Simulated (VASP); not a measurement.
# MgSe (F-43m) in VASP: single point with PBE

Aim: the single point of MgSe with PBE.

Everything below comes from runs of VASP 6.6.1. Logs are shortened: lines on timing, memory, paths and dates and some standing lists are left out, and cuts for length are marked.

## (1) The cell of the first run

It takes space group F-43m (No. 216, cubic). The conventional cell has a = 5.938 Å, b = 5.938 Å, c = 5.938 Å, α = 90.00°, β = 90.00°, γ = 90.00°. Mg (site symmetry -43m) has 4 Se at 2.57 Å within 3.4 Å. Within 3.4 Å of Se (site symmetry -43m) lie 4 Mg at 2.57 Å.

## (2) Single point, PBE

File INCAR:

```
PREC = Accurate
ENCUT = 600
EDIFF = 1E-6
ISMEAR = 0
SIGMA = 0.01
LREAL = F
LASPH = T
NELM = 120
ALGO = Normal
ISIF = 2
LWAVE = F
LCHARG = F
GGA = PE
NBANDS = 11
GGA_COMPAT = F
```

File KPOINTS:

```
Automatic mesh
0
Gamma
  5 5 5
```

File POSCAR:

```
MgSe
1.0
    0.0000000000      2.9689275000      2.9689275000
    2.9689275000      0.0000000000      2.9689275000
    2.9689275000      2.9689275000      0.0000000000
Mg Se
1 1
Direct
    0.0000000000      0.0000000000      0.0000000000
    0.7500000000      0.7500000000      0.7500000000
```

Potentials or basis: VASP PAW PBE potentials, release 64 (Mg, Se).

On the command line:

```console
> cat potpaw_PBE.64/Mg/POTCAR potpaw_PBE.64/Se/POTCAR > POTCAR
> mpirun -np 1 vasp_std > vasp.out
```

OUTCAR:

```text
PREC = Accurate
   ENCUT = 600
   EDIFF = 1E-6
   ISMEAR = 0
   LREAL = F
   LASPH = T
   NELM = 120
   ISIF = 2
   GGA = PE

 ion  position               nearest neighbor table
   1  0.000  0.000  0.000-   2 2.57   2 2.57   2 2.57   2 2.57
   2  0.750  0.750  0.750-   1 2.57   1 2.57   1 2.57   1 2.57

  LATTYP: Found a face centered cubic cell.
 ALAT       =     5.9378550000

  Lattice vectors:

 A1 = (   0.0000000000,   2.9689275000,   2.9689275000)
 A2 = (   2.9689275000,   0.0000000000,   2.9689275000)
 A3 = (   2.9689275000,   2.9689275000,   0.0000000000)

Analysis of symmetry for initial positions (statically):
=====================================================================
 Subroutine PRICEL returns:
 Original cell was already a primitive cell.

 Routine SETGRP: Setting up the symmetry group for a
 face centered cubic supercell.

 Subroutine GETGRP returns: Found 24 space group operations
 (whereof 24 operations were pure point group operations)
 out of a pool of 48 trial point group operations.

The static configuration has the point symmetry T_d .

Analysis of symmetry for dynamics (positions and initial velocities):
=====================================================================
 Subroutine PRICEL returns:
 Original cell was already a primitive cell.

 Routine SETGRP: Setting up the symmetry group for a
 face centered cubic supercell.

 Subroutine GETGRP returns: Found 24 space group operations
 (whereof 24 operations were pure point group operations)
 out of a pool of 48 trial point group operations.

The dynamic configuration has the point symmetry T_d .

 Subroutine INISYM returns: Found 24 space group operations
 (whereof 24 operations are pure point group operations),
 and found     1 'primitive' translations

----------------------------------------------------------------------------------------

                                     Primitive cell

  volume of cell :      52.3394

  direct lattice vectors                    reciprocal lattice vectors
     0.000000000  2.968927500  2.968927500    -0.168410983  0.168410983  0.168410983
     2.968927500  0.000000000  2.968927500     0.168410983 -0.168410983  0.168410983
     2.968927500  2.968927500  0.000000000     0.168410983  0.168410983 -0.168410983

  length of vectors
     4.198697536  4.198697536  4.198697536     0.291696380  0.291696380  0.291696380

  position of ions in fractional coordinates (direct lattice)
     0.000000000  0.000000000  0.000000000
     0.750000000  0.750000000  0.750000000

  ion indices of the primitive-cell ions
   primitive index   ion index
                 1           1
                 2           2

----------------------------------------------------------------------------------------

 KPOINTS: Automatic mesh

Automatic generation of k-mesh.
 Grid dimensions read from file:
 generate k-points for:    5    5    5

 Generating k-lattice:

  Cartesian coordinates                     Fractional coordinates (reciprocal lattice)
    -0.033682197  0.033682197  0.033682197     0.200000000  0.000000000  0.000000000
     0.033682197 -0.033682197  0.033682197     0.000000000  0.200000000  0.000000000
     0.033682197  0.033682197 -0.033682197     0.000000000  0.000000000  0.200000000

  Length of vectors
     0.058339276  0.058339276  0.058339276

  Shift w.r.t. Gamma in fractional coordinates (k-lattice)
     0.000000000  0.000000000  0.000000000

 Subroutine IBZKPT returns following result:
 ===========================================

 Found     10 irreducible k-points:

 Following reciprocal coordinates:
            Coordinates               Weight
  0.000000  0.000000  0.000000      1.000000
  0.200000  0.000000  0.000000      8.000000
  0.400000  0.000000  0.000000      8.000000
  0.200000  0.200000  0.000000      6.000000
  0.400000  0.200000  0.000000     24.000000
 -0.400000  0.200000  0.000000     24.000000
 -0.200000  0.200000  0.000000     12.000000
  0.400000  0.400000  0.000000      6.000000
 -0.400000  0.400000  0.000000     12.000000
 -0.400000  0.400000  0.200000     24.000000
   k-points           NKPTS =     10   k-points in BZ     NKDIM =     10   number of bands    NBANDS=     11
   number of dos      NEDOS =    301   number of ions     NIONS =      2
   total plane-waves  NPLWV =  46656
   dimension x,y,z NGX =    36 NGY =   36 NGZ =   36
   dimension x,y,z NGXF=    72 NGYF=   72 NGZF=   72
   ions per type =               1   1
   NGX,Y,Z   is equivalent  to a cutoff of  14.25, 14.25, 14.25 a.u.
   NGXF,Y,Z  is equivalent  to a cutoff of  28.51, 28.51, 28.51 a.u.
 SYSTEM =  unknown system
   PREC   = accura    normal or accurate (medium, high low for compatibility)
   ISTART =      0    job   : 0-new  1-cont  2-samecut
   ICHARG =      2    charge: 1-file 2-atom 10-const
   ISPIN  =      1    spin polarized calculation?
   LNONCOLLINEAR =      F non collinear calculations
   LSORBIT =      F    spin-orbit coupling
   LASPH  =      T    aspherical Exc in radial PAW
   ENCUT  =  600.0 eV  44.10 Ry    6.64 a.u.   8.39  8.39  8.39*2*pi/ulx,y,z
   NELM   =    120;   NELMIN=  2; NELMDL= -5     # of ELM steps
   EDIFF  = 0.1E-05   stopping-criterion for ELM
   LREAL  =      F    real-space projection
   EDIFFG = 0.1E-04   stopping-criterion for IOM
   NSW    =      0    number of steps for IOM
   IBRION =     -1    ionic relax: 0-MD 1-quasi-New 2-CG
   NFREE  =      0    steps in history (QN), initial steepest desc. (CG)
   ISIF   =      2    stress and relaxation
   ISYM   =      2    0-nonsym 1-usesym 2-fastsym
   POTIM  = 0.5000    time-step for ionic-motion
   TEBEG  =    0.0;   TEEND  =   0.0 temperature during run
   PSTRESS=    0.0 pullay stress
   NELECT =       8.0000    total number of electrons
   NUPDOWN=      -1.0000    fix difference up-down
   EMIN   =  10.00;   EMAX   =-10.00  energy-range for DOS
   EFERMI =   0.00;   METHOD = LEGACY
   ISMEAR =     0;   SIGMA  =   0.01  broadening in eV -4-tet -1-fermi 0-gaus
   EFERMI_NEDOS =   21; number of points for ismear=-14 and -15
   IALGO  =     38    algorithm
   IMIX   =      4    mixing-type and parameters
     AMIX     =   0.40;   BMIX     =  1.00
     AMIX_MAG =   1.60;   BMIX_MAG =  1.00
  volume/ion in A,a.u.               =      26.17       176.60
  Fermi-wavevector in a.u.,A,eV,Ry     =   0.875310  1.654096 10.424344  0.766168
  Thomas-Fermi vector in A             =   1.994963
   LORBIT       =      0    0 simple, 1 ext, 2 COOP (PROOUT), +10 PAW based schemes
   GGA     = PE    functional components
   LHFCALC =     F    Hartree Fock is set to
   AEXX    =    0.0000 exact exchange contribution
   IVDW    =     0    specifies the selected vdW correction
   LEPSILON=     F    determine dielectric tensor
   LRPA    =     F    only Hartree local field effects (RPA)
 non-spin polarized calculation
 Gauss-broadening in eV      SIGMA  =   0.01
  energy-cutoff  :      600.00
  volume of cell :       52.34
 maximum number of plane-waves:      1807
 NGX is ok and might be reduce to    36
   NGX = 17   NGY = 17   NGZ = 17

 number of electron       8.0000000 magnetization

 Free energy of the ion-electron system (eV)
  ---------------------------------------------------
  ext. energy  EPLUGINS =         0.00000000
  ---------------------------------------------------
  free energy    TOTEN  =        -7.50959940 eV

  energy without entropy =       -7.50959940  energy(sigma->0) =       -7.50959940

 E-fermi :   0.7915     XC(G=0):  -8.1979

 val. band max:        0.6997042081   @ k =   0.0000   0.0000   0.0000
 cond. band min:       3.3579824911   @ k =   0.0000   0.0000   0.0000
 fundamental gap:      2.6582782830
 Fermi energy:         0.7914588462

 k-point     1 :       0.0000    0.0000    0.0000
  band No.  band energies     occupation
      1     -10.9154      2.00000
      2       0.6997      2.00000
      3       0.6997      2.00000
      4       0.6997      2.00000
      5       3.3580      0.00000
      6       7.8227      0.00000
      7       7.8227      0.00000
      8       7.8227      0.00000
      9      10.9954      0.00000
     10      10.9954      0.00000
     11      12.3949      0.00000

 k-point     2 :       0.2000    0.0000    0.0000
  band No.  band energies     occupation
      1     -10.7377      2.00000
      2      -0.8114      2.00000
      3       0.5610      2.00000
      4       0.5610      2.00000
      5       4.6675      0.00000
      6       7.6828      0.00000
      7       8.1118      0.00000
      8       8.1118      0.00000
      9      10.2804      0.00000
     10      10.2804      0.00000
     11      11.8698      0.00000

 k-point     3 :       0.4000    0.0000    0.0000
  band No.  band energies     occupation
      1     -10.4134      2.00000
      2      -2.3031      2.00000
      3       0.3632      2.00000
      4       0.3632      2.00000
      5       4.9705      0.00000
      6       7.7358      0.00000
      7       7.7358      0.00000
      8       8.7449      0.00000
      9      11.7498      0.00000
     10      12.0353      0.00000
     11      12.0353      0.00000

 k-point     4 :       0.2000    0.2000    0.0000
  band No.  band energies     occupation
      1     -10.6788      2.00000
      2      -0.7747      2.00000
      3       0.2533      2.00000
      4       0.2533      2.00000
      5       5.1677      0.00000
      6       6.6591      0.00000
      7       8.5563      0.00000
      8       8.8949      0.00000
      9       8.8949      0.00000
     10      11.6393      0.00000
     11      14.3614      0.00000
[... 43 lines left out ...]
 k-point     8 :       0.4000    0.4000    0.0000
  band No.  band energies     occupation
      1     -10.2491      2.00000
      2      -2.0684      2.00000
      3      -0.3263      2.00000
      4      -0.3263      2.00000
      5       4.4034      0.00000
      6       5.7382      0.00000
      7      10.4548      0.00000
      8      11.2099      0.00000
      9      11.2099      0.00000
     10      13.5291      0.00000
     11      15.1564      0.00000

 k-point     9 :      -0.4000    0.4000    0.0000
  band No.  band energies     occupation
      1     -10.1718      2.00000
      2      -2.0398      2.00000
      3      -1.0499      2.00000
      4      -0.2633      2.00000
      5       4.7739      0.00000
      6       6.6189      0.00000
      7      10.2419      0.00000
      8      10.5957      0.00000
      9      10.7334      0.00000
     10      12.5714      0.00000
     11      15.3380      0.00000

 k-point    10 :      -0.4000    0.4000    0.2000
  band No.  band energies     occupation
      1     -10.2144      2.00000
      2      -1.9101      2.00000
      3      -1.0213      2.00000
      4      -0.3722      2.00000
      5       5.8508      0.00000
      6       7.2859      0.00000
      7       7.7331      0.00000
      8       9.9593      0.00000
      9      11.3187      0.00000
     10      12.4492      0.00000
     11      15.2835      0.00000

------------------------ aborting loop because EDIFF is reached ----------------------------------------

  FORCE on cell =-STRESS in cart. coord.  units (eV):
  Direction    XX          YY          ZZ          XY          YZ          ZX
  --------------------------------------------------------------------------------------
  -------------------------------------------------------------------------------------
  Total        0.4422575      0.4422575      0.4422575      0.0000000      0.0000000      0.0000000
  in kB       13.5380770     13.5380770     13.5380770      0.0000000      0.0000000      0.0000000
  external PRESSURE =      13.5380770 kB  Pullay stress =       0.0000000 kB

 VOLUME and BASIS-vectors are now :
 -----------------------------------------------------------------------------
  energy-cutoff  :      600.00
  volume of cell :       52.34
      direct lattice vectors                 reciprocal lattice vectors
     0.000000000  2.968927500  2.968927500    -0.168410983  0.168410983  0.168410983
     2.968927500  0.000000000  2.968927500     0.168410983 -0.168410983  0.168410983
     2.968927500  2.968927500  0.000000000     0.168410983  0.168410983 -0.168410983

 POSITION                                       TOTAL-FORCE (eV/Angst)
 -----------------------------------------------------------------------------------
      0.00000      0.00000      0.00000         0.000000      0.000000      0.000000
      4.45339      4.45339      4.45339        -0.000000     -0.000000     -0.000000
 -----------------------------------------------------------------------------------
    total drift:                               -0.000000     -0.000000     -0.000000

  FREE ENERGIE OF THE ION-ELECTRON SYSTEM (eV)
  ---------------------------------------------------
  free  energy   TOTEN  =        -7.5095994023 eV

  energy  without entropy=       -7.5095994023  energy(sigma->0) =       -7.50959940
```

It took 21 s on 1 thread of Intel Xeon 8259CL, shared host; peak memory 0.2 GiB.

What came out:

```
Free energy            : -7.5096 eV
Pressure               : 1.4 GPa
Band gap on the k mesh : 2.66 eV
```
